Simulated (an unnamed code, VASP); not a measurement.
# MgO: VASP beside the unnamed code

INCAR

```
PREC     = Accurate       # precision mode
ENCUT    = 520            # plane-wave cutoff, eV
EDIFF    = 1E-6           # SCF threshold, eV
ISMEAR   = 0              # smearing method
SIGMA    = 0.05           # smearing width, eV
LREAL    = False          # projectors in reciprocal space
LASPH    = True           # aspherical terms in the spheres
NELM     = 120            # most SCF steps
ALGO     = Normal         # electronic algorithm
ISIF     = 2              # what is computed and relaxed
LWAVE    = False          # write WAVECAR
LCHARG   = False          # write CHGCAR
LDIPOL   = True         
IDIPOL   = 3            
DIPOL    = 0.5 0.5 0.383
GGA      = PE             # functional
IVDW     = 12             # dispersion correction
NBANDS   = 16             # bands
GGA_COMPAT= False        
NELMDL   = -8
```

The input KPOINTS:

```
Automatic mesh
0
Gamma
  9 9 1
```

POSCAR

```
MgO
1.0
    3.2945170974      0.0000000000      0.0000000000
   -1.6472585487      2.8531354995      0.0000000000
    0.0000000000      0.0000000000     17.5000000000
Mg O
2 2
Direct
    0.3333333333      0.6666666667      0.2571428571
    0.3333333333      0.6666666667      0.5085714286
    0.6666666667      0.3333333333      0.2571428571
    0.6666666667      0.3333333333      0.5085714286
```

Input for the unnamed code:

```yaml
crystal:
  lattice:
    - [3.2945170974, 0.0, 0.0]
    - [-1.6472585487, 2.8531354995, 0.0]
    - [0.0, 0.0, 17.5]
  atoms:
    - { symbol: Mg, position: [0.3333333333, 0.6666666667, 0.2571428571] }
    - { symbol: O, position: [0.6666666667, 0.3333333333, 0.2571428571] }
    - { symbol: Mg, position: [0.3333333333, 0.6666666667, 0.5085714286] }
    - { symbol: O, position: [0.6666666667, 0.3333333333, 0.5085714286] }
basis:
  ecutwfc: 420
kpoints:
  mp_grid: { grid: [9, 9, 1] }
hamiltonian:
  xc: pbe
  pseudopotentials: { kind: paw, paw: { folder: soft_1 } }
  dispersion: d3bj
scf:
  occupations: { method: gaussian, width: 0.05 }
output:
  forces: true
  eigenvalues: true
efield:
  axis: 3
  dipole_correction: true
  ramp_width: 0.04
```

Alike in both runs: task single point; functional PBE; dispersion D3(BJ); k mesh 9 × 9 × 1; occupations gaussian, width 0.05 eV; no spin polarisation.

|  | VASP | unnamed code |
| --- | --- | --- |
| version | VASP 6.6.1 | unnamed code |
| potentials or method | VASP PAW PBE potentials, release 64 (Mg, O), cutoff 520 eV | scalar-relativistic, plane waves, PAW |
| valence electrons in the cell | 16 | 32 |

```tsv
	VASP	unnamed code	unnamed code less VASP
gap on the k mesh at the Fermi level (eV)	2.95	2.97	+0.014
least direct gap on the mesh (eV)	3.34	3.34	+0.006
rms of the force components (eV/Å)	0.017	0.017	-0.0001
```

VASP's potentials hold 16 valence electrons a cell and the unnamed code's 32, so a difference there can come from the potentials and not from the codes.

Run times:

- unnamed code: 2.2 s of wall time on 1 thread of an Intel Xeon 6975P-C (Granite Rapids), started by `dft run input.yaml --threads 1 --pin off --max-ram 3072MiB --backend cpu --events-out ev --progress --plain --runs-dir out`.

Each time is that of a single run on a host shared with other jobs, which can slow it. A time includes anything else that the run computed. The unnamed code was a development build.
